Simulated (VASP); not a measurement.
# NiO (F-43m) in VASP: notebook

NiO is run at these levels: PBEsol; tasks: single point.

All numbers are computed with VASP 6.6.1; they aren't measurements. Logs are shortened: lines on timing, memory, paths and dates and some standing lists are left out, and cuts for length are marked.

## (1) The cell of the first run

It takes space group F-43m (No. 216, cubic). The conventional cell has a = 4.338 Å, b = 4.338 Å, c = 4.338 Å, α = 90.00°, β = 90.00°, γ = 90.00°. Within 2.5 Å of Ni (site symmetry -43m) lie 4 O at 1.88 Å. Within 2.5 Å of O (site symmetry -43m) lie 4 Ni at 1.88 Å.

## (2) Single point, PBEsol, collinear spin, ferromagnetic start (10.20 Å³/atom)

Contents of INCAR:

```
SYSTEM = NiO
ALGO = Normal
EDIFF = 1E-7
ENCUT = 520
GGA = PS
ISIF = 2
ISMEAR = 0
ISPIN = 2
LASPH = .TRUE.
LCHARG = .TRUE.
LELF = .TRUE.
LMAXMIX = 4
LORBIT = 11
LREAL = .FALSE.
LVHAR = .TRUE.
LWAVE = .FALSE.
MAGMOM = 1.4 0
NBANDS = 19
NELM = 150
PREC = Accurate
SIGMA = 0.05
```

Contents of KPOINTS:

```
k-points
0
G
  12 12 12
  0 0 0
```

Contents of POSCAR:

```
NiO
1.0
    0.0000000000      2.1690571268      2.1690571268
    2.1690571268      0.0000000000      2.1690571268
    2.1690571268      2.1690571268      0.0000000000
Ni O
1 1
Direct
    0.0000000000      0.0000000000      0.0000000000
    0.2500000000      0.2500000000      0.2500000000
```

Potentials or basis: VASP PAW PBE potentials, release 64 (Ni, O).

Started as:

```console
$ cat potpaw_PBE.64/Ni/POTCAR potpaw_PBE.64/O/POTCAR > POTCAR
$ mpirun -np 1 vasp_std > vasp.out
```

OUTCAR:

```text
SYSTEM = NiO
   EDIFF = 1E-7
   ENCUT = 520
   GGA = PS
   ISIF = 2
   ISMEAR = 0
   ISPIN = 2
   LASPH = .TRUE.
   LORBIT = 11
   LREAL = .FALSE.
   NELM = 150
   PREC = Accurate

 ion  position               nearest neighbor table
   1  0.000  0.000  0.000-   2 1.88   2 1.88   2 1.88   2 1.88
   2  0.250  0.250  0.250-   1 1.88   1 1.88   1 1.88   1 1.88

  LATTYP: Found a face centered cubic cell.
 ALAT       =     4.3381142536

  Lattice vectors:

 A1 = (   0.0000000000,   2.1690571268,   2.1690571268)
 A2 = (   2.1690571268,   0.0000000000,   2.1690571268)
 A3 = (   2.1690571268,   2.1690571268,   0.0000000000)

Analysis of symmetry for initial positions (statically):
=====================================================================
 Subroutine PRICEL returns:
 Original cell was already a primitive cell.

 Routine SETGRP: Setting up the symmetry group for a
 face centered cubic supercell.

 Subroutine GETGRP returns: Found 24 space group operations
 (whereof 24 operations were pure point group operations)
 out of a pool of 48 trial point group operations.

The static configuration has the point symmetry T_d .

Analysis of symmetry for dynamics (positions and initial velocities):
=====================================================================
 Subroutine PRICEL returns:
 Original cell was already a primitive cell.

 Routine SETGRP: Setting up the symmetry group for a
 face centered cubic supercell.

 Subroutine GETGRP returns: Found 24 space group operations
 (whereof 24 operations were pure point group operations)
 out of a pool of 48 trial point group operations.

The dynamic configuration has the point symmetry T_d .

Analysis of structural, dynamic, and magnetic symmetry:
=====================================================================
 Subroutine PRICEL returns:
 Original cell was already a primitive cell.

 Routine SETGRP: Setting up the symmetry group for a
 face centered cubic supercell.

 Subroutine GETGRP returns: Found 24 space group operations
 (whereof 24 operations were pure point group operations)
 out of a pool of 48 trial point group operations.

The overall configuration has the point symmetry T_d .

 Subroutine INISYM returns: Found 24 space group operations
 (whereof 24 operations are pure point group operations),
 and found     1 'primitive' translations

----------------------------------------------------------------------------------------

                                     Primitive cell

  volume of cell :      20.4100

  direct lattice vectors                    reciprocal lattice vectors
     0.000000000  2.169057127  2.169057127    -0.230514906  0.230514906  0.230514906
     2.169057127  0.000000000  2.169057127     0.230514906 -0.230514906  0.230514906
     2.169057127  2.169057127  0.000000000     0.230514906  0.230514906 -0.230514906

  length of vectors
     3.067510006  3.067510006  3.067510006     0.399263529  0.399263529  0.399263529

  position of ions in fractional coordinates (direct lattice)
     0.000000000  0.000000000  0.000000000
     0.250000000  0.250000000  0.250000000

  ion indices of the primitive-cell ions
   primitive index   ion index
                 1           1
                 2           2

----------------------------------------------------------------------------------------

 KPOINTS: k-points

Automatic generation of k-mesh.
 Grid dimensions read from file:
 generate k-points for:   12   12   12

 Generating k-lattice:

  Cartesian coordinates                     Fractional coordinates (reciprocal lattice)
    -0.019209576  0.019209576  0.019209576     0.083333333  0.000000000  0.000000000
     0.019209576 -0.019209576  0.019209576     0.000000000  0.083333333  0.000000000
     0.019209576  0.019209576 -0.019209576     0.000000000  0.000000000  0.083333333

  Length of vectors
     0.033271961  0.033271961  0.033271961

  Shift w.r.t. Gamma in fractional coordinates (k-lattice)
     0.000000000  0.000000000  0.000000000

 Subroutine IBZKPT returns following result:
 ===========================================

 Found     72 irreducible k-points:

 Following reciprocal coordinates:
            Coordinates               Weight
  0.000000  0.000000  0.000000      1.000000
  0.083333  0.000000  0.000000      8.000000
  0.166667  0.000000  0.000000      8.000000
  0.250000  0.000000  0.000000      8.000000
  0.333333  0.000000  0.000000      8.000000
  0.416667  0.000000  0.000000      8.000000
[... 16 lines left out ...]
  0.500000  0.166667  0.000000     24.000000
 -0.416667  0.166667  0.000000     24.000000
 [... further k-points ...]
   k-points           NKPTS =     72   k-points in BZ     NKDIM =     72   number of bands    NBANDS=     19
   number of dos      NEDOS =    301   number of ions     NIONS =      2
   total plane-waves  NPLWV =  13824
   dimension x,y,z NGX =    24 NGY =   24 NGZ =   24
   dimension x,y,z NGXF=    48 NGYF=   48 NGZF=   48
   ions per type =               1   1
   NGX,Y,Z   is equivalent  to a cutoff of  13.01, 13.01, 13.01 a.u.
   NGXF,Y,Z  is equivalent  to a cutoff of  26.01, 26.01, 26.01 a.u.
 SYSTEM =  NiO
   PREC   = accura    normal or accurate (medium, high low for compatibility)
   ISTART =      0    job   : 0-new  1-cont  2-samecut
   ICHARG =      2    charge: 1-file 2-atom 10-const
   ISPIN  =      2    spin polarized calculation?
   LNONCOLLINEAR =      F non collinear calculations
   LSORBIT =      F    spin-orbit coupling
   LASPH  =      T    aspherical Exc in radial PAW
   ENCUT  =  520.0 eV  38.22 Ry    6.18 a.u.   5.70  5.70  5.70*2*pi/ulx,y,z
   NELM   =    150;   NELMIN=  2; NELMDL= -5     # of ELM steps
   EDIFF  = 0.1E-06   stopping-criterion for ELM
   LREAL  =      F    real-space projection
   EDIFFG = 0.1E-05   stopping-criterion for IOM
   NSW    =      0    number of steps for IOM
   IBRION =     -1    ionic relax: 0-MD 1-quasi-New 2-CG
   NFREE  =      0    steps in history (QN), initial steepest desc. (CG)
   ISIF   =      2    stress and relaxation
   ISYM   =      2    0-nonsym 1-usesym 2-fastsym
   POTIM  = 0.5000    time-step for ionic-motion
   TEBEG  =    0.0;   TEEND  =   0.0 temperature during run
   PSTRESS=    0.0 pullay stress
   NELECT =      16.0000    total number of electrons
   NUPDOWN=      -1.0000    fix difference up-down
   EMIN   =  10.00;   EMAX   =-10.00  energy-range for DOS
   EFERMI =   0.00;   METHOD = LEGACY
   ISMEAR =     0;   SIGMA  =   0.05  broadening in eV -4-tet -1-fermi 0-gaus
   EFERMI_NEDOS =   21; number of points for ismear=-14 and -15
   IALGO  =     38    algorithm
   IMIX   =      4    mixing-type and parameters
     AMIX     =   0.40;   BMIX     =  1.00
     AMIX_MAG =   1.60;   BMIX_MAG =  1.00
  volume/ion in A,a.u.               =      10.20        68.87
  Fermi-wavevector in a.u.,A,eV,Ry     =   1.509502  2.852546 31.002205  2.278598
  Thomas-Fermi vector in A             =   2.619816
   LORBIT       =     11    0 simple, 1 ext, 2 COOP (PROOUT), +10 PAW based schemes
   GGA     = PS    functional components
   LHFCALC =     F    Hartree Fock is set to
   AEXX    =    0.0000 exact exchange contribution
   IVDW    =     0    specifies the selected vdW correction
   LEPSILON=     F    determine dielectric tensor
   LRPA    =     F    only Hartree local field effects (RPA)
 spin polarized calculation
 Gauss-broadening in eV      SIGMA  =   0.05
  energy-cutoff  :      520.00
  volume of cell :       20.41
 maximum number of plane-waves:       568
   NGX = 11   NGY = 11   NGZ = 11

 number of electron      15.9999985 magnetization       1.6199939

 Free energy of the ion-electron system (eV)
  ---------------------------------------------------
  ext. energy  EPLUGINS =         0.00000000
  ---------------------------------------------------
  free energy    TOTEN  =       -12.47861460 eV

  energy without entropy =      -12.47673399  energy(sigma->0) =      -12.47767429

 E-fermi :   6.6524     XC(G=0): -12.0563

 val. band max:        6.6385270371   @ k =  -0.2500   0.1667   0.0000
 cond. band min:       6.6623132467   @ k =   0.1667   0.1667   0.0000
 fundamental gap:      0.0237862096
 Fermi energy:         6.6524039127

 spin component 1

 k-point     1 :       0.0000    0.0000    0.0000
  band No.  band energies     occupation
      1     -14.0557      1.00000
      2       0.0411      1.00000
      3       0.0411      1.00000
      4       0.0411      1.00000
      5       4.1560      1.00000
      6       4.1560      1.00000
[... 11 lines left out ...]
     18      30.6356      0.00000
     19      30.6356      0.00000
[... 485 lines left out ...]
 k-point    24 :      -0.4167    0.1667    0.0000
  band No.  band energies     occupation
      1     -13.1666      1.00000
      2      -0.7919      1.00000
      3       0.1956      1.00000
      4       0.5170      1.00000
      5       3.9026      1.00000
      6       4.1625      1.00000
[... 11 lines left out ...]
     18      34.8245      0.00000
     19      35.7075      0.00000

 [... further k-points ...]

 spin component 2

 k-point     1 :       0.0000    0.0000    0.0000
  band No.  band energies     occupation
      1     -13.5565      1.00000
      2       0.8595      1.00000
      3       0.8595      1.00000
      4       0.8595      1.00000
      5       5.1612      1.00000
      6       5.1612      1.00000
[... 11 lines left out ...]
     18      30.8950      0.00000
     19      30.8950      0.00000
[... 485 lines left out ...]
 k-point    24 :      -0.4167    0.1667    0.0000
  band No.  band energies     occupation
      1     -12.6156      1.00000
      2      -0.3808      1.00000
      3       0.8590      1.00000
      4       1.2495      1.00000
      5       5.1749      1.00000
      6       5.2757      1.00000
[... 11 lines left out ...]
     18      35.0775      0.00000
     19      36.0362      0.00000

 [... further k-points ...]

------------------------ aborting loop because EDIFF is reached ----------------------------------------

  FORCE on cell =-STRESS in cart. coord.  units (eV):
  Direction    XX          YY          ZZ          XY          YZ          ZX
  --------------------------------------------------------------------------------------
  -------------------------------------------------------------------------------------
  Total        0.9823433      0.9823433      0.9823433      0.0000000      0.0000000      0.0000000
  in kB       77.1135880     77.1135880     77.1135880      0.0000000      0.0000000      0.0000000
  external PRESSURE =      77.1135880 kB  Pullay stress =       0.0000000 kB

 VOLUME and BASIS-vectors are now :
 -----------------------------------------------------------------------------
  energy-cutoff  :      520.00
  volume of cell :       20.41
      direct lattice vectors                 reciprocal lattice vectors
     0.000000000  2.169057127  2.169057127    -0.230514906  0.230514906  0.230514906
     2.169057127  0.000000000  2.169057127     0.230514906 -0.230514906  0.230514906
     2.169057127  2.169057127  0.000000000     0.230514906  0.230514906 -0.230514906

 POSITION                                       TOTAL-FORCE (eV/Angst)
 -----------------------------------------------------------------------------------
      0.00000      0.00000      0.00000        -0.000000     -0.000000     -0.000000
      1.08453      1.08453      1.08453         0.000000      0.000000      0.000000
 -----------------------------------------------------------------------------------
    total drift:                               -0.000001     -0.000001     -0.000000

  FREE ENERGIE OF THE ION-ELECTRON SYSTEM (eV)
  ---------------------------------------------------
  free  energy   TOTEN  =       -12.4786146014 eV

  energy  without entropy=      -12.4767339877  energy(sigma->0) =      -12.47767429

 total charge

# of ion       s       p       d       tot
------------------------------------------
    1        0.422   0.584   8.325   9.331
    2        1.554   3.436   0.000   4.989
--------------------------------------------------
tot          1.976   4.020   8.325  14.320

 magnetization (x)

# of ion       s       p       d       tot
------------------------------------------
    1        0.003   0.043   1.229   1.275
    2        0.015   0.286   0.000   0.301
--------------------------------------------------
tot          0.018   0.329   1.229   1.576
```

It took 29 s on 1 thread of Intel Xeon Platinum 8488C (Sapphire Rapids), shared host; peak memory 0.18 GiB.

Results:

* Free energy: -12.4786 eV
* Pressure: 7.7 GPa
* Net moment: 1.62 μB per cell
* Site moments: Ni +1.27; O +0.30 μB
* Valence electrons inside the program's atomic spheres: Ni 9.33; O 4.99

Caveat: the cell stands under pressure; the PAW data sets were made with another functional, which shifts forces and pressure a little; a cell with one magnetic atom can't hold antiferromagnetic order, which such compounds often take; semilocal functionals often make such compounds metallic where correlation or magnetic order opens a gap, which also shifts bond lengths.

[end of part 1 of 2]
